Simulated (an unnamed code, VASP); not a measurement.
**Sc4Mo: VASP beside the unnamed code**

```
CELL_PARAMETERS angstrom
3.09057 0.00000 0.00000
-1.54529 2.67651 0.00000
0.00000 0.00000 9.93768
ATOMIC_POSITIONS crystal
Sc 0.33333 0.66667 0.86586
Sc 0.33333 0.66667 0.37680
Sc 0.66667 0.33333 0.13414
Sc 0.66667 0.33333 0.62320
Mo 0.00000 0.00000 0.00000
```

Change from the starting cell: species swapped into the Co4H type (P-3m1, No. 164).

Alike in both runs: task relaxation of cell and atoms; functional PBE; k mesh 6 × 6 × 2; occupations gaussian, width 0.1 eV; no spin polarisation.

|  | VASP | unnamed code |
| --- | --- | --- |
| version | VASP 6.6.1 | unnamed code |
| potentials or method | VASP PAW PBE potentials, release 64 (Sc_sv, Mo_sv), cutoff 600 eV | scalar-relativistic, plane waves, PAW |
| valence electrons in the cell | 58 | 58 |

```csv
,VASP,unnamed code,unnamed code less VASP
"gap on the k mesh at the Fermi level, each at its own relaxed structure (eV)",none,none,-
relaxed volume (Å³/atom),22.49,22.43,-0.053
relaxed cell length with the largest relative difference (Å),3.248,3.245,-0.0029
```

A gap of «none» marks a metal or a gap that the smearing closes.

The k mesh is coarse, so the values compare programs but aren't converged. Noted on VASP's run: the volume moved by over 15 %.

How long it took:

- unnamed code: 32 s of wall time on 1 thread of an Intel Xeon Platinum 8488C (Sapphire Rapids), started by `dft run input.yaml --threads 1 --pin off --max-ram 2560MiB --backend cpu --events-out ev --progress --plain --runs-dir out`.

Each run was timed once on a shared host, so it is rough. The unnamed code's time covers its whole relaxation, of 11 steps. The unnamed code was a development build.
